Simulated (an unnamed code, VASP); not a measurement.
## Two plane-wave programs on WBr2F2

```xyz
5
Lattice="4.3887 0.0000 0.0000 -2.1944 3.8008 0.0000 0.0000 0.0000 5.2522" Properties=species:S:1:pos:R:3 pbc="T T T"
W     2.1944    1.2669    0.0000
Br    2.1944    1.2669    2.6261
Br    0.0000    2.5338    0.0000
F     0.0000    0.0000    4.1232
F     0.0000    0.0000    1.1290
```

Change from the starting cell: species swapped into the Sr2ZnAs2 type (P-6m2, No. 187).

Alike in both runs: functional PBE; k mesh 6 × 6 × 2; occupations gaussian, width 0.1 eV; collinear spin.

The unnamed code relaxed the structure, and its values are those at the end. VASP's run is a single point on that final structure, the one shown.

|  | VASP | unnamed code |
| --- | --- | --- |
| version | VASP 6.6.1 | unnamed code |
| potentials or method | VASP PAW PBE potentials, release 64 (W_sv, Br, F) | scalar-relativistic, plane waves, PAW |
| plane-wave cutoff (eV) | 520 | 420 |
| valence electrons in the cell | 42 | 42 |

|  | VASP | unnamed code | unnamed code less VASP |
| --- | --- | --- | --- |
| gap on the k mesh at the Fermi level (eV) | none | none | - |
| pressure (GPa) | -1.2 | -0.1 | +1.09 |
| rms of the force components (eV/Å) | 0.007 | 0.003 | -0.0037 |
| net moment per atom (μB) | 0.26 | 0.35 | +0.090 |
| size of the moment on the site where the two differ most (μB) | 1.15 | 1.27 | +0.124 |

Site moments also hang on the region over which each program counts them. A gap of «none» marks a metal or a gap that the smearing closes. With one functional, cell and mesh, what is left measures potentials, basis and numerics. The unnamed code's warnings: no starting moments.

The k mesh is coarse, so the values compare programs but aren't converged. Spin-orbit coupling is off throughout.

Time and hardware:

|  | unnamed code | VASP |
| --- | --- | --- |
| wall time | 180 s | not given |
| run on | 1 thread | 1 core |
| processor | AMD EPYC 7R43 (Zen 3) | Intel Xeon Platinum 8375C (Ice Lake) |
| launch command | `dft run input.yaml --threads 1 --pin off --max-ram 2560MiB --backend cpu --events-out ev --progress --plain --runs-dir out` | `mpirun -np 1 vasp_std > vasp.out` |

Each run was timed once on a shared host, so it is rough. The unnamed code's time covers its whole relaxation, of 14 steps. The unnamed code was a development build.
